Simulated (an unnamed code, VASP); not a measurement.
# Ni in VASP and in the unnamed code

```
Ni
1.0
     2.41828    0.00000    0.00000
    -1.20914    2.09429    0.00000
     0.00000    0.00000    7.92861
Ni
4
Direct
  0.00000 0.00000 0.00000
  0.00000 0.00000 0.50000
  0.33333 0.66667 0.25000
  0.66667 0.33333 0.75000
```

Alike in both runs: task single point; functional LDA; k mesh 17 × 17 × 5; occupations fermi-dirac, width 0.05 eV; collinear spin.

```csv
,VASP,unnamed code
version,VASP 6.6.1,unnamed code
potentials or method,"VASP PAW LDA potentials, release 64 (Ni)","plane waves (420 eV) with PAW, scalar-relativistic"
plane-wave cutoff (eV),520,420
valence electrons in the cell,40,72
```

VASP gave:

* pressure (GPa): 0.0
* traceless stress, the component that is largest in VASP (GPa): -0.18
* net moment per atom (μB): 0.57
* size of the moment on the site where the two differ most (μB): 0.56

What did the unnamed code give for the same quantities?

Pressure (GPa): 0.2; traceless stress, the component that is largest in VASP (GPa): -0.30; net moment per atom (μB): 0.60; size of the moment on the site where the two differ most (μB): 0.62.

The unnamed code warns that its potentials were made for another functional, while VASP's fit it. LDA's correlation is that of Perdew and Zunger in VASP and of Perdew and Wang (1992) in the unnamed code. Site moments also hang on the region over which each program counts them. VASP's potentials hold 40 valence electrons a cell and the unnamed code's 72, so a difference there can come from the potentials and not from the codes.
